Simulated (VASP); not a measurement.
# Au2S3 (R-3m) in VASP: single point with PBE

Aim: the single point of Au2S3 with PBE.

Everything below comes from runs of VASP 6.6.1. Logs are shortened: lines on timing, memory, paths and dates and some standing lists are left out, and cuts for length are marked.

**1. The cell of the first run**

Symmetry: R-3m, No. 166, trigonal system. Conventional cell: a = 3.742 Å, b = 3.742 Å, c = 22.675 Å, α = 90.00°, β = 90.00°, γ = 120.00°. S (site symmetry -3m) has 6 Au at 2.66 Å and 12 S at 3.55 to 3.74 Å within 3.8 Å. Within 3.3 Å of S (site symmetry 3m) lie 3 Au at 2.50 Å and 3 S at 2.90 Å. Within 3.3 Å of Au (site symmetry 3m) lie 6 S at 2.50 to 2.66 Å.

**2. Single point, PBE**

INCAR reads:

```
SYSTEM = Au2S3
  PREC = Accurate
  ENCUT = 520
  EDIFF = 1E-6
  ISMEAR = 0
  SIGMA = 0.1
  LREAL = .False.
  LASPH = .True.
  NELM = 100
  ALGO = Normal
  ISIF = 2
  LWAVE = .False.
  LCHARG = .False.
  GGA = PE
  NBANDS = 28
```

KPOINTS reads:

```
Automatic mesh
0
Gamma
  12 12 12
  0 0 0
```

POSCAR reads:

```
Au2S3
1.0
    1.8710460654      1.0802489495      7.5582818602
   -1.8710460654      1.0802489495      7.5582818602
    0.0000000000     -2.1604978991      7.5582818602
S Au
3 2
Direct
    0.0000000000      0.0000000000      0.0000000000
    0.2093447122      0.2093447122      0.2093447122
    0.7906552878      0.7906552878      0.7906552878
    0.4021199554      0.4021199554      0.4021199554
    0.5978800446      0.5978800446      0.5978800446
```

Potentials or basis: VASP PAW PBE potentials, release 64 (S, Au).

Started as:

```
> cat potpaw_PBE.64/S/POTCAR potpaw_PBE.64/Au/POTCAR > POTCAR
> mpirun -np 1 vasp_std > vasp.out
```

OUTCAR:

```text
SYSTEM = Au2S3
   PREC = Accurate
   ENCUT = 520
   EDIFF = 1E-6
   ISMEAR = 0
   LREAL = .False.
   LASPH = .True.
   NELM = 100
   ISIF = 2
   GGA = PE

 ion  position               nearest neighbor table
   1  0.000  0.000  0.000-   5 2.66   5 2.66   4 2.66   4 2.66   5 2.66   4 2.66
   2  0.209  0.209  0.209-   5 2.50   5 2.50   5 2.50
   3  0.791  0.791  0.791-   4 2.50   4 2.50   4 2.50
   4  0.402  0.402  0.402-   3 2.50   3 2.50   3 2.50   1 2.66   1 2.66   1 2.66
   5  0.598  0.598  0.598-   2 2.50   2 2.50   2 2.50   1 2.66   1 2.66   1 2.66

  LATTYP: Found a trigonal (rhomboedric) cell.
 ALAT       =     7.8610034887
 COS(alpha) =     0.8866965908

  Lattice vectors:

 A1 = (   1.8710460654,   1.0802489495,   7.5582818602)
 A2 = (  -1.8710460654,   1.0802489495,   7.5582818602)
 A3 = (   0.0000000000,  -2.1604978991,   7.5582818602)

Analysis of symmetry for initial positions (statically):
=====================================================================
 Subroutine PRICEL returns:
 Original cell was already a primitive cell.

 Routine SETGRP: Setting up the symmetry group for a
 trigonal (rhombohedral) supercell.

 Subroutine GETGRP returns: Found 12 space group operations
 (whereof 12 operations were pure point group operations)
 out of a pool of 12 trial point group operations.

The static configuration has the point symmetry D_3d.

Analysis of symmetry for dynamics (positions and initial velocities):
=====================================================================
 Subroutine PRICEL returns:
 Original cell was already a primitive cell.

 Routine SETGRP: Setting up the symmetry group for a
 trigonal (rhombohedral) supercell.

 Subroutine GETGRP returns: Found 12 space group operations
 (whereof 12 operations were pure point group operations)
 out of a pool of 12 trial point group operations.

The dynamic configuration has the point symmetry D_3d.

 Subroutine INISYM returns: Found 12 space group operations
 (whereof 12 operations are pure point group operations),
 and found     1 'primitive' translations

----------------------------------------------------------------------------------------

                                     Primitive cell

  volume of cell :      91.6606

  direct lattice vectors                    reciprocal lattice vectors
     1.871046065  1.080248950  7.558281860     0.267230192  0.154285424  0.044101734
    -1.871046065  1.080248950  7.558281860    -0.267230192  0.154285424  0.044101734
     0.000000000 -2.160497899  7.558281860     0.000000000 -0.308570847  0.044101734

  length of vectors
     7.861003489  7.861003489  7.861003489     0.311706481  0.311706481  0.311706481

  position of ions in fractional coordinates (direct lattice)
     0.000000000  0.000000000  0.000000000
     0.209344712  0.209344712  0.209344712
     0.790655288  0.790655288  0.790655288
     0.402119955  0.402119955  0.402119955
     0.597880045  0.597880045  0.597880045

  ion indices of the primitive-cell ions
   primitive index   ion index
                 1           1
                 2           2
                 3           3
                 4           4
                 5           5

----------------------------------------------------------------------------------------

 KPOINTS: Automatic mesh

Automatic generation of k-mesh.
 Grid dimensions read from file:
 generate k-points for:   12   12   12

 Generating k-lattice:

  Cartesian coordinates                     Fractional coordinates (reciprocal lattice)
     0.022269183  0.012857119  0.003675144     0.083333333 -0.000000000  0.000000000
    -0.022269183  0.012857119  0.003675144    -0.000000000  0.083333333  0.000000000
     0.000000000 -0.025714237  0.003675144     0.000000000  0.000000000  0.083333333

  Length of vectors
     0.025975540  0.025975540  0.025975540

  Shift w.r.t. Gamma in fractional coordinates (k-lattice)
     0.000000000  0.000000000  0.000000000

 Subroutine IBZKPT returns following result:
 ===========================================

 Found    189 irreducible k-points:

 Following reciprocal coordinates:
            Coordinates               Weight
  0.000000  0.000000  0.000000      1.000000
  0.083333 -0.000000  0.000000      6.000000
  0.166667 -0.000000  0.000000      6.000000
  0.250000 -0.000000  0.000000      6.000000
  0.333333 -0.000000  0.000000      6.000000
  0.416667 -0.000000  0.000000      6.000000
[... 16 lines left out ...]
  0.500000  0.166667  0.000000     12.000000
 -0.416667  0.166667  0.000000     12.000000
 [... further k-points ...]
   k-points           NKPTS =    189   k-points in BZ     NKDIM =    189   number of bands    NBANDS=     28
   number of dos      NEDOS =    301   number of ions     NIONS =      5
   total plane-waves  NPLWV = 216000
   dimension x,y,z NGX =    60 NGY =   60 NGZ =   60
   dimension x,y,z NGXF=   120 NGYF=  120 NGZF=  120
   ions per type =               3   2
   NGX,Y,Z   is equivalent  to a cutoff of  12.69, 12.69, 12.69 a.u.
   NGXF,Y,Z  is equivalent  to a cutoff of  25.38, 25.38, 25.38 a.u.
 SYSTEM =  Au2S3
   PREC   = accura    normal or accurate (medium, high low for compatibility)
   ISTART =      0    job   : 0-new  1-cont  2-samecut
   ICHARG =      2    charge: 1-file 2-atom 10-const
   ISPIN  =      1    spin polarized calculation?
   LNONCOLLINEAR =      F non collinear calculations
   LSORBIT =      F    spin-orbit coupling
   LASPH  =      T    aspherical Exc in radial PAW
   ENCUT  =  520.0 eV  38.22 Ry    6.18 a.u.  14.62 14.62 14.62*2*pi/ulx,y,z
   NELM   =    100;   NELMIN=  2; NELMDL= -5     # of ELM steps
   EDIFF  = 0.1E-05   stopping-criterion for ELM
   LREAL  =      F    real-space projection
   EDIFFG = 0.1E-04   stopping-criterion for IOM
   NSW    =      0    number of steps for IOM
   IBRION =     -1    ionic relax: 0-MD 1-quasi-New 2-CG
   NFREE  =      0    steps in history (QN), initial steepest desc. (CG)
   ISIF   =      2    stress and relaxation
   ISYM   =      2    0-nonsym 1-usesym 2-fastsym
   POTIM  = 0.5000    time-step for ionic-motion
   TEBEG  =    0.0;   TEEND  =   0.0 temperature during run
   PSTRESS=    0.0 pullay stress
   NELECT =      40.0000    total number of electrons
   NUPDOWN=      -1.0000    fix difference up-down
   EMIN   =  10.00;   EMAX   =-10.00  energy-range for DOS
   EFERMI =   0.00;   METHOD = LEGACY
   ISMEAR =     0;   SIGMA  =   0.10  broadening in eV -4-tet -1-fermi 0-gaus
   EFERMI_NEDOS =   21; number of points for ismear=-14 and -15
   IALGO  =     38    algorithm
   IMIX   =      4    mixing-type and parameters
     AMIX     =   0.40;   BMIX     =  1.00
     AMIX_MAG =   1.60;   BMIX_MAG =  1.00
  volume/ion in A,a.u.               =      18.33       123.71
  Fermi-wavevector in a.u.,A,eV,Ry     =   1.241749  2.346566 20.979387  1.541941
  Thomas-Fermi vector in A             =   2.376134
   LORBIT       =      0    0 simple, 1 ext, 2 COOP (PROOUT), +10 PAW based schemes
   GGA     = PE    functional components
   LHFCALC =     F    Hartree Fock is set to
   AEXX    =    0.0000 exact exchange contribution
   IVDW    =     0    specifies the selected vdW correction
   LEPSILON=     F    determine dielectric tensor
   LRPA    =     F    only Hartree local field effects (RPA)
 non-spin polarized calculation
 Gauss-broadening in eV      SIGMA  =   0.10
  energy-cutoff  :      520.00
  volume of cell :       91.66
 maximum number of plane-waves:      2488
   NGX = 29   NGY = 29   NGZ = 29

 number of electron      40.0000000 magnetization

 Free energy of the ion-electron system (eV)
  ---------------------------------------------------
  ext. energy  EPLUGINS =         0.00000000
  ---------------------------------------------------
  free energy    TOTEN  =       -17.69998725 eV

  energy without entropy =      -17.68404828  energy(sigma->0) =      -17.69201776

 E-fermi :   6.8904     XC(G=0): -10.9994

 val. band max:        6.8897282445   @ k =  -0.3333   0.5000   0.3333
 cond. band min:       6.8951797108   @ k =  -0.1667   0.4167   0.1667
 fundamental gap:      0.0054514664
 Fermi energy:         6.8903938535

 k-point     1 :       0.0000    0.0000    0.0000
  band No.  band energies     occupation
      1      -7.8972      2.00000
      2      -6.4576      2.00000
      3      -5.9152      2.00000
      4       0.7751      2.00000
      5       0.7751      2.00000
      6       0.9395      2.00000
[... 20 lines left out ...]
     27      13.2617      0.00000
     28      14.0999      0.00000

 k-point     2 :       0.0833   -0.0000    0.0000
  band No.  band energies     occupation
      1      -7.8269      2.00000
      2      -6.4539      2.00000
      3      -5.8780      2.00000
      4       0.6347      2.00000
      5       0.6650      2.00000
      6       0.7911      2.00000
[... 20 lines left out ...]
     27      13.6023      0.00000
     28      14.7169      0.00000

 k-point     3 :       0.1667   -0.0000    0.0000
  band No.  band energies     occupation
      1      -7.6221      2.00000
      2      -6.4412      2.00000
      3      -5.7856      2.00000
      4       0.3215      2.00000
      5       0.5536      2.00000
      6       0.8335      2.00000
[... 20 lines left out ...]
     27      14.1340      0.00000
     28      14.4586      0.00000

 k-point     4 :       0.2500   -0.0000    0.0000
  band No.  band energies     occupation
      1      -7.3033      2.00000
      2      -6.4199      2.00000
      3      -5.6878      2.00000
      4       0.1342      2.00000
      5       0.5659      2.00000
      6       0.8903      2.00000
[... 20 lines left out ...]
     27      14.4041      0.00000
     28      14.8942      0.00000

 k-point     5 :       0.3333   -0.0000    0.0000
  band No.  band energies     occupation
      1      -6.9106      2.00000
      2      -6.3944      2.00000
      3      -5.6499      2.00000
      4       0.0759      2.00000
      5       0.7251      2.00000
      6       0.7830      2.00000
[... 20 lines left out ...]
     27      14.3770      0.00000
     28      14.7892      0.00000

 k-point     6 :       0.4167   -0.0000    0.0000
  band No.  band energies     occupation
      1      -6.5281      2.00000
      2      -6.3582      2.00000
      3      -5.7222      2.00000
      4      -0.0466      2.00000
      5       0.5405      2.00000
      6       1.0149      2.00000
[... 463 lines left out ...]
      5       0.6075      2.00000
      6       1.0041      2.00000
[... 20 lines left out ...]
     27      13.9765      0.00000
     28      14.6578      0.00000

 k-point    22 :       0.4167    0.1667    0.0000
  band No.  band energies     occupation
      1      -6.7571      2.00000
      2      -6.3538      2.00000
      3      -5.6794      2.00000
      4       0.3798      2.00000
      5       0.5730      2.00000
      6       0.7314      2.00000
[... 20 lines left out ...]
     27      14.1674      0.00000
     28      14.9001      0.00000

 k-point    23 :       0.5000    0.1667    0.0000
  band No.  band energies     occupation
      1      -6.4173      2.00000
      2      -6.2920      2.00000
      3      -5.7693      2.00000
      4       0.1428      2.00000
      5       0.6070      2.00000
      6       0.8561      2.00000
[... 20 lines left out ...]
     27      14.4514      0.00000
     28      15.1996      0.00000

 k-point    24 :      -0.4167    0.1667    0.0000
  band No.  band energies     occupation
      1      -6.2902      2.00000
      2      -6.2152      2.00000
      3      -5.8530      2.00000
      4      -0.0444      2.00000
      5       0.6380      2.00000
      6       0.9469      2.00000
[... 20 lines left out ...]
     27      14.7304      0.00000
     28      15.1885      0.00000

 [... further k-points ...]
[... 5 lines left out ...]
  --------------------------------------------------------------------------------------
  -------------------------------------------------------------------------------------
  Total       -0.1714109     -0.1714109     -0.1385189      0.0000000      0.0000000      0.0000000
  in kB       -2.9961701     -2.9961701     -2.4212348      0.0000000      0.0000000      0.0000000
  external PRESSURE =      -2.8045250 kB  Pullay stress =       0.0000000 kB

 VOLUME and BASIS-vectors are now :
 -----------------------------------------------------------------------------
  energy-cutoff  :      520.00
  volume of cell :       91.66
      direct lattice vectors                 reciprocal lattice vectors
     1.871046065  1.080248950  7.558281860     0.267230192  0.154285424  0.044101734
    -1.871046065  1.080248950  7.558281860    -0.267230192  0.154285424  0.044101734
     0.000000000 -2.160497899  7.558281860     0.000000000 -0.308570847  0.044101734

 POSITION                                       TOTAL-FORCE (eV/Angst)
 -----------------------------------------------------------------------------------
      0.00000      0.00000      0.00000         0.000000      0.000000      0.000000
      0.00000     -0.00000      4.74686         0.000000     -0.000000      0.013232
      0.00000     -0.00000     17.92799         0.000000      0.000000     -0.013232
      0.00000     -0.00000      9.11801         0.000000     -0.000000      0.003511
      0.00000     -0.00000     13.55684         0.000000      0.000000     -0.003511
 -----------------------------------------------------------------------------------
    total drift:                               -0.000000     -0.000000      0.000000

  FREE ENERGIE OF THE ION-ELECTRON SYSTEM (eV)
  ---------------------------------------------------
  free  energy   TOTEN  =       -17.6999872454 eV

  energy  without entropy=      -17.6840482843  energy(sigma->0) =      -17.69201776
```

Wall time 20 min (1 thread of Intel Xeon Platinum 8488C (Sapphire Rapids), shared host); peak memory 0.74 GiB.

Results:

```yaml
Free_energy: -17.7000 eV
Pressure: -0.3 GPa
Largest_force: 0.013 eV/Å
Band_gap_on_the_k_mesh: zero (bands 20 and 21 overlap by 0.97 eV)
```

Forces on the atoms (eV/Å):
```
S    0.000  0.000  0.000
S    0.000  0.000  0.013
S    0.000  0.000 -0.013
Au   0.000  0.000  0.004
Au   0.000  0.000 -0.004
```

Levels at points of the mesh, in eV from the Fermi level:
```tsv
k point	band 17	band 18	band 19	band 20	band 21	band 22	band 23	band 24
(0.00, 0.00, 0.00)	-1.53	-0.71	-0.71	-0.20	1.41	1.41	2.48	4.35
(0.50, 0.00, 0.00)	-2.67	-1.68	-1.64	-1.15	0.54	1.49	1.81	5.24
(0.50, 0.50, 0.00)	-3.23	-2.85	-1.80	-0.28	0.38	1.05	2.25	5.15
(0.50, 0.50, 0.50)	-1.92	-1.62	0.38	0.38	0.52	0.52	3.33	4.44
```

Caveat: spin-orbit coupling is left out, which moves the levels of the heavy elements.
